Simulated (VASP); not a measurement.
# TaGe3W2 (P6/mmm) in VASP: a series of runs, part 2 of 2

VASP 6.6.1. Earlier steps stand in the parts before.

**3. Single point, PBE**

The input, INCAR:

```
SYSTEM = TaGe3W2
ALGO = Normal
EDIFF = 1E-6
ENCUT = 500
GGA = PE
GGA_COMPAT = .FALSE.
ISIF = 2
ISMEAR = 0
LASPH = .TRUE.
LCHARG = .FALSE.
LREAL = .FALSE.
LWAVE = .FALSE.
NBANDS = 50
NELM = 120
PREC = Accurate
SIGMA = 0.2
```

The input, KPOINTS:

```
k-points
0
G
  4 4 4
  0 0 0
```

The input, POSCAR:

```
TaGe3W2
1.0
    5.3044093692      0.0000000000      0.0000000000
   -2.6522046846      4.5937532658      0.0000000000
    0.0000000000      0.0000000000      4.2119811697
Ta Ge W
1 3 2
Direct
    0.0000000000      0.0000000000      0.0000000000
    0.5000000000      0.0000000000      0.5000000000
    0.5000000000      0.5000000000      0.5000000000
    0.0000000000      0.5000000000      0.5000000000
    0.3333333333      0.6666666667      0.0000000000
    0.6666666667      0.3333333333      0.0000000000
```

Potentials or basis: VASP PAW PBE potentials, release 64 (Ta_pv, Ge_d, W_sv).

On the command line:

```console
$ cat potpaw_PBE.64/Ta_pv/POTCAR potpaw_PBE.64/Ge_d/POTCAR potpaw_PBE.64/W_sv/POTCAR > POTCAR
$ mpirun -np 1 vasp_std > vasp.out
```

OUTCAR:

```text
SYSTEM = TaGe3W2
   EDIFF = 1E-6
   ENCUT = 500
   GGA = PE
   ISIF = 2
   ISMEAR = 0
   LASPH = .TRUE.
   LREAL = .FALSE.
   NELM = 120
   PREC = Accurate

 ion  position               nearest neighbor table
   1  0.000  0.000  0.000-   5 3.06   6 3.06   6 3.06   5 3.06   6 3.06   5 3.06
   2  0.500  0.000  0.500-   5 2.60   6 2.60   5 2.60   6 2.60   3 2.65   4 2.65   3 2.65   4 2.65

   3  0.500  0.500  0.500-   5 2.60   6 2.60   5 2.60   6 2.60   4 2.65   4 2.65   2 2.65   2 2.65

   4  0.000  0.500  0.500-   5 2.60   6 2.60   5 2.60   6 2.60   3 2.65   3 2.65   2 2.65   2 2.65

   5  0.333  0.667  0.000-   4 2.60   4 2.60   2 2.60   2 2.60   3 2.60   3 2.60   1 3.06   6 3.06
                             6 3.06   1 3.06   1 3.06   6 3.06
   6  0.667  0.333  0.000-   4 2.60   4 2.60   2 2.60   2 2.60   3 2.60   3 2.60   5 3.06   1 3.06
                             5 3.06   1 3.06   1 3.06   5 3.06

  LATTYP: Found a hexagonal cell.
 ALAT       =     5.3044093692
 C/A-ratio  =     0.7940528109

  Lattice vectors:

 A1 = (   5.3044093692,   0.0000000000,   0.0000000000)
[... 174 lines left out ...]

 val. band max:        8.8533551783   @ k =   0.2500   0.0000   0.2500
 cond. band min:       8.9079273467   @ k =   0.2500   0.0000   0.5000
 fundamental gap:      0.0545721685
 Fermi energy:         8.8682728904

 k-point     1 :       0.0000    0.0000    0.0000
  band No.  band energies     occupation
      1     -65.2781      2.00000
      2     -65.2571      2.00000
      3     -29.6790      2.00000
      4     -29.6325      2.00000
      5     -29.6038      2.00000
      6     -29.6038      2.00000
[... 625 lines left out ...]
     49      11.8293      0.00000
     50      12.2264      0.00000

------------------------ aborting loop because EDIFF is reached ----------------------------------------

  FORCE on cell =-STRESS in cart. coord.  units (eV):
  Direction    XX          YY          ZZ          XY          YZ          ZX
  --------------------------------------------------------------------------------------
  -------------------------------------------------------------------------------------
  Total       -0.0421335     -0.0421335      0.0915693      0.0000000      0.0000000      0.0000000
  in kB       -0.6577285     -0.6577285      1.4294506      0.0000000      0.0000000      0.0000000
  external PRESSURE =       0.0379978 kB  Pullay stress =       0.0000000 kB

 VOLUME and BASIS-vectors are now :
 -----------------------------------------------------------------------------
  energy-cutoff  :      500.00
  volume of cell :      102.63
      direct lattice vectors                 reciprocal lattice vectors
     5.304409369  0.000000000  0.000000000     0.188522403  0.108843460  0.000000000
    -2.652204685  4.593753266  0.000000000     0.000000000  0.217686920  0.000000000
     0.000000000  0.000000000  4.211981170     0.000000000  0.000000000  0.237417965

 POSITION                                       TOTAL-FORCE (eV/Angst)
 -----------------------------------------------------------------------------------
      0.00000      0.00000      0.00000        -0.000000      0.000000      0.000000
      2.65220      0.00000      2.10599        -0.000000      0.000000      0.000000
      1.32610      2.29688      2.10599        -0.000000      0.000000      0.000000
     -1.32610      2.29688      2.10599        -0.000000      0.000000      0.000000
     -0.00000      3.06250      0.00000        -0.000000     -0.000000     -0.000000
      2.65220      1.53125      0.00000         0.000000      0.000000      0.000000
 -----------------------------------------------------------------------------------
    total drift:                               -0.000000     -0.000000     -0.000000

  FREE ENERGIE OF THE ION-ELECTRON SYSTEM (eV)
  ---------------------------------------------------
  free  energy   TOTEN  =       -48.0130430316 eV

  energy  without entropy=      -47.9220123829  energy(sigma->0) =      -47.96752771
```

OSZICAR:

```text
N       E                     dE             d eps       ncg     rms          rms(c)
DAV:   1     0.982839723309E+03    0.98284E+03   -0.39687E+04  1554   0.377E+03
DAV:   2     0.994475307352E+02   -0.88339E+03   -0.85463E+03  1208   0.928E+02
DAV:   3    -0.404958053505E+02   -0.13994E+03   -0.13389E+03  1308   0.230E+02
DAV:   4    -0.505133519971E+02   -0.10018E+02   -0.94923E+01  1494   0.614E+01
DAV:   5    -0.508118686823E+02   -0.29852E+00   -0.29473E+00  1552   0.108E+01    0.294E+01
DAV:   6    -0.489260052430E+02    0.18859E+01   -0.94785E+00  1478   0.108E+01    0.139E+01
DAV:   7    -0.487900937946E+02    0.13591E+00   -0.92291E+00  1466   0.104E+01    0.693E+00
DAV:   8    -0.480310733876E+02    0.75902E+00   -0.18108E+00  1408   0.561E+00    0.220E+00
DAV:   9    -0.480156066055E+02    0.15467E-01   -0.15307E-01  1448   0.200E+00    0.518E-01
DAV:  10    -0.480136802127E+02    0.19264E-02   -0.14697E-02  1556   0.892E-01    0.293E-01
DAV:  11    -0.480131160182E+02    0.56419E-03   -0.35164E-03  1550   0.315E-01    0.697E-02
DAV:  12    -0.480130442671E+02    0.71751E-04   -0.38369E-04  1486   0.149E-01    0.247E-02
DAV:  13    -0.480130426070E+02    0.16600E-05   -0.29537E-05  1452   0.369E-02    0.976E-03
DAV:  14    -0.480130430316E+02   -0.42462E-06   -0.53877E-06  1334   0.259E-02
   1 F= -.48013043E+02 E0= -.47967528E+02  d E =-.910306E-01
```

stdout:

```text
POSCAR found type information on POSCAR TaGeW
 POSCAR found :  3 types and       6 ions
 scaLAPACK will be used
 LDA part: xc-table for (Slater+PW92), standard interpolation
 POSCAR, INCAR and KPOINTS ok, starting setup
 FFT: planning ... GRIDC
 FFT: planning ... GRID_SOFT
 FFT: planning ... GRID
 WAVECAR not read
 entering main loop
```

Wall time 41 s (1 thread of Intel Xeon 8481C, shared host); peak memory 0.24 GiB.

Results:

- Free energy: -48.0130 eV
- Pressure: 0.0 GPa
- Band gap on the k mesh: zero (an odd number of electrons rules out a gap without spin polarisation)

Stress tensor (GPa, compression positive):
```
-0.07  0.00  0.00
 0.00 -0.07  0.00
 0.00  0.00  0.14
```

Levels at points of the mesh, in eV from the Fermi level:
```tsv
k point	band 37	band 38	band 39	band 40	band 41	band 42	band 43	band 44	band 45	band 46
(0.00, 0.00, 0.00)	-1.86	-1.54	-1.54	-0.64	-0.64	0.43	0.43	0.45	0.45	1.63
(0.50, 0.00, 0.00)	-2.58	-1.86	-0.34	-0.03	0.30	0.65	0.89	1.80	1.87	2.51
(0.00, 0.00, 0.50)	-1.92	-1.92	-1.24	-0.44	-0.44	0.87	0.87	1.14	1.31	2.68
(0.50, 0.00, 0.50)	-1.79	-1.66	-1.50	-1.03	-0.96	-0.68	0.34	0.92	1.59	1.79
```

Caveat: the k points lie up to 0.37 Å⁻¹ apart, too coarse for converged energies and pressures of a metal; spin-orbit coupling is left out, which moves the levels of the heavy elements; an odd number of electrons without spin polarisation forces a metal; a magnetic or distorted state may lie lower.

The gap in the log of VASP goes by the Fermi energy; the results here count the filled bands.